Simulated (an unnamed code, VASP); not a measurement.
# MgAl7N8 in VASP and in the unnamed code

```
CELL_PARAMETERS angstrom
0.00000 0.00000 5.01796
-3.13025 -5.42174 0.00000
6.26049 0.00000 0.00000
ATOMIC_POSITIONS crystal
Mg 0.98425 0.15889 0.82988
Al 0.99923 0.16667 0.33333
Al 0.99923 0.66667 0.83333
Al 0.99923 0.66667 0.33333
Al 0.49923 0.33333 0.16667
Al 0.49923 0.33333 0.66667
Al 0.49923 0.83333 0.16667
Al 0.49923 0.83333 0.66667
N 0.37506 0.16392 0.83467
N 0.38077 0.16667 0.33333
N 0.38077 0.66667 0.83333
N 0.38077 0.66667 0.33333
N 0.89251 0.33796 0.17595
N 0.87724 0.32791 0.67146
N 0.88077 0.83333 0.16667
N 0.88341 0.82963 0.66637
```

Alike in both runs: task relaxation of the atoms; functional PBE; k mesh 2 × 2 × 2; occupations gaussian, width 0.01 eV; collinear spin.

|  | VASP | unnamed code |
| --- | --- | --- |
| version | VASP 6.6.1 | unnamed code |
| potentials or method | VASP PAW PBE potentials, release 64 (Mg, Al, N) | scalar-relativistic, plane waves, PAW |
| plane-wave cutoff (eV) | 520 | 420 |
| valence electrons in the cell | 63 | 71 |

The unnamed code gave:

- gap on the k mesh at the Fermi level, each at its own relaxed structure (eV): none
- net moment per atom (μB): 0.06
- size of the moment on the site where the two differ most (μB): 0.21

Q: What did VASP give for the same quantities?

A: gap on the k mesh at the Fermi level, each at its own relaxed structure (eV): none; net moment per atom (μB): 0.06; size of the moment on the site where the two differ most (μB): 0.19.

Site moments also hang on the region over which each program counts them. A gap of «none» marks a metal or a gap that the smearing closes. VASP's potentials hold 63 valence electrons a cell and the unnamed code's 71, so a difference there can come from the potentials and not from the codes.

The k mesh is coarse, so the values compare programs but aren't converged.

Run times:

|  | VASP | unnamed code |
| --- | --- | --- |
| wall time | not given | 50 s |
| run on | 4 cores (one MPI rank each) | 2 threads |
| processor | Intel Xeon Platinum 8259CL (Skylake/Cascade Lake) | Arm Neoverse V1 |
| launch command | `mpirun -np 4 vasp_std > vasp.out` | `dft run input.yaml --threads 2 --pin off --max-ram 5120MiB --backend cpu --events-out ev --progress --plain --runs-dir out` |

Each run was timed once on a shared host, so it is rough. The unnamed code's time covers its whole relaxation, of 7 steps. The unnamed code was a development build. These times show the scale of the cost.
